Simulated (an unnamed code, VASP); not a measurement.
# One calculation of SiC, two programs

```
Si C
1.0
     3.11786    0.00000    0.00000
    -1.55893    2.70014    0.00000
     0.00000    0.00000   23.80000
Si C
1 1
Direct
  0.33333 0.66667 0.29412
  0.66667 0.33333 0.29412
```

Alike in both runs: functional PBE; dispersion D4; k mesh 12 × 12 × 1; occupations gaussian, width 0.03 eV; no spin polarisation.

The unnamed code relaxed the structure, and its values are those at the end. VASP's run is a single point on that final structure, the one shown.

|  | VASP | unnamed code |
| --- | --- | --- |
| version | VASP 6.6.1 | unnamed code |
| potentials or method | VASP PAW PBE potentials, release 64 (Si, C) | scalar-relativistic, plane waves, PAW |
| plane-wave cutoff (eV) | 520 | 420 |
| valence electrons in the cell | 8 | 8 |

The unnamed code gave:

```
gap on the k mesh at the Fermi level (eV) : 2.49
least direct gap on the mesh (eV)         : 2.49
```

Problem. Which values does VASP return?

Solution. gap on the k mesh at the Fermi level (eV): 2.48; least direct gap on the mesh (eV): 2.48.

The unnamed code's warnings: dispersion switch in reach, relaxed geometry near dispersion switch, slab cell height set, structure snapped to symmetry.

Run times:

- unnamed code: 14 s of wall time on 2 threads of an Intel Xeon Platinum 8375C (Ice Lake), started by `dft run input.yaml --threads 2 --pin off --max-ram 5120MiB --backend cpu --events-out ev --progress --plain --runs-dir out`.

Each run was timed once on a host shared with other jobs, which can slow it. The unnamed code's time covers its whole relaxation, of 6 steps. The unnamed code was a development build.
